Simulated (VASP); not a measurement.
Write the native input for VASP 6.6.1 that does the following.

```yaml
Task: single point
Functional: PBE
Potentials_or_basis: VASP PAW PBE potentials, release 64 (Co, Sn_d)
Cutoff: 600 eV
k_mesh: 5 × 5 × 5
Occupations: gaussian, width 0.15 eV
Spin: collinear spin, ferromagnetic start
Starting_moments: "[0.65, 0.65, 0.65, -0.01, -0.01, 0.01] μB"
Fixed_moment: 1.8 μB
Dipole_correction: no
Further_INCAR_settings: ALGO = Normal; EDIFF = 1e-06; NBANDS = 48
```

The structure of CoSn lies in POSCAR:

```
CoSn
1.0
    5.2460399300      0.0000000000      0.0000000000
   -2.6230199600      4.5432038500      0.0000000000
    0.0000000000      0.0000000000      4.1875903000
Co Sn
3 3
Direct
    0.0000000000      0.5000000000      0.0000000000
    0.5000000000      0.5000000000      0.0000000000
    0.5000000000      0.0000000000      0.0000000000
    0.6666666700      0.3333333300      0.5000000000
    0.3333333300      0.6666666700      0.5000000000
    0.0000000000      0.0000000000      0.0000000000
```

One way to write it, as run:

INCAR

```
SYSTEM = CoSn
ALGO = Normal ; EDIFF = 1E-6
ENCUT = 600 ; GGA = PE
GGA_COMPAT = .False. ; ISIF = 2
ISMEAR = 0 ; ISPIN = 2
LASPH = .True. ; LCHARG = .True.
LELF = .True. ; LMAXMIX = 4
LORBIT = 11 ; LREAL = .False.
LVHAR = .True. ; LWAVE = .False.
MAGMOM = 0.65 0.65 0.65 -0.01 -0.01 0.01 ; NBANDS = 48
NELM = 200 ; NUPDOWN = 1.8
PREC = Accurate ; SIGMA = 0.15
```

KPOINTS

```
k-points
0
Gamma
  5 5 5
  0 0 0
```

Potentials or basis: VASP PAW PBE potentials, release 64 (Co, Sn_d).

Run with:

```bash
$ cat potpaw_PBE.64/Co/POTCAR potpaw_PBE.64/Sn_d/POTCAR > POTCAR
$ mpirun -np 1 vasp_std > vasp.out
```

Results of the run:

```json
{
  "Pressure": "5.1 GPa",
  "Net moment": "1.80 μB per cell",
  "Site moments": "Co +0.59; Sn -0.01, +0.01 (each value once) μB",
  "Valence electrons inside the program's atomic spheres": "Co 8.35; Sn 12.48, 12.34 (each value once)"
}
```

Caveat: the cell stands under pressure; the total moment is fixed, so each spin has its own Fermi level and the state may be an excited one.

It took 6.7 min on 1 thread of Oxide Virtual Turin-like Processor (shared host), peak memory 0.32 GiB.
